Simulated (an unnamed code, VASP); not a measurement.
# Two plane-wave programs on BP

Contents of POSCAR:

```
BP
1.0
    0.0000000000      2.3630960000      2.3630960000
    2.3630960000      0.0000000000      2.3630960000
    2.3630960000      2.3630960000      0.0000000000
B P
1 1
Direct
    0.0000000000      0.0000000000      0.0000000000
    0.2500000000      0.2500000000      0.2500000000
```

The input INCAR.step1:

```
ALGO = Normal
EDIFF = 1E-5
ENCUT = 550
GGA = PE
GGA_COMPAT = F
ISMEAR = -1
LASPH = T
LCHARG = F
LREAL = F
LWAVE = T
NBANDS = 11
NELM = 120
PREC = Accurate
SIGMA = 0.0716
```

File INCAR.step2:

```
ALGO = Normal
EDIFF = 1E-6
ENCUT = 550
GGA_COMPAT = F
ISIF = 2
ISMEAR = -1
ISTART = 1
LASPH = T
LCHARG = T
LELF = T
LMIXTAU = T
LREAL = F
LVHAR = T
LWAVE = F
METAGGA = R2SCAN
NBANDS = 11
NELM = 120
PREC = Accurate
SIGMA = 0.0716
```

The input KPOINTS:

```
k-points
0
Gamma
  9 9 9
```

Input for the unnamed code:

```yaml
crystal:
  lattice:
    - [0.0, 2.363096, 2.363096]
    - [2.363096, 0.0, 2.363096]
    - [2.363096, 2.363096, 0.0]
  atoms:
    - { symbol: B, position: [0.0, 0.0, 0.0] }
    - { symbol: P, position: [0.25, 0.25, 0.25] }
  symmetry: { tolerance: 0.0003 }
kpoints:
  mp_grid: { grid: [9, 9, 9], shift: [0, 0, 0] }
  band_path:
    path:
      - [0.0, 0.0, 0.0]
      - [-0.5, -0.5, 0.0]
      - [-0.375, -0.375, 0.25]
      - [-0.375, 0.0, 0.375]
      - [0.0, 0.0, 0.0]
      - [0.0, 0.0, 0.5]
      - [-0.5, -0.25, 0.25]
      - [-0.5, -0.5, 0.0]
    npoints: 8
magnetization:
  spin_polarized: false
scf:
  occupations: { method: fermi_dirac, width: 0.0716 }
  lower_state_search: "off"
  max_iter: 200
hamiltonian:
  pseudopotentials: { kind: paw }
  xc: r2scan
basis:
  ecutwfc: 500
  fft_grid_basis: typed
output:
  forces: true
  stress: true
  eigenvalues: true
  bader: true
  populations: true
  elf: true
  write_potential: true
  volumetric_format: npy
  dos:
    e_range: [-12, 8]
    de: 0.05
    projected: { site_lists: { B: [B], P: [P] } }
checkpoint:
  read: saved_state
```

Alike in both runs: task single point; functional r2SCAN; k mesh 9 × 9 × 9; occupations fermi-dirac, width 0.0716 eV; no spin polarisation.

|  | VASP | unnamed code |
| --- | --- | --- |
| version | VASP 6.6.1 | unnamed code |
| potentials or method | VASP PAW PBE potentials, release 64 (B, P), cutoff 550 eV | PAW plane waves |
| valence electrons in the cell | 8 | 8 |

The unnamed code gave:

| Property | Result |
| --- | --- |
| pressure (GPa) | -16.5 |

Which values does VASP return?

Pressure (GPa): -16.9.

VASP's potentials were made for PBE, not for r2SCAN.
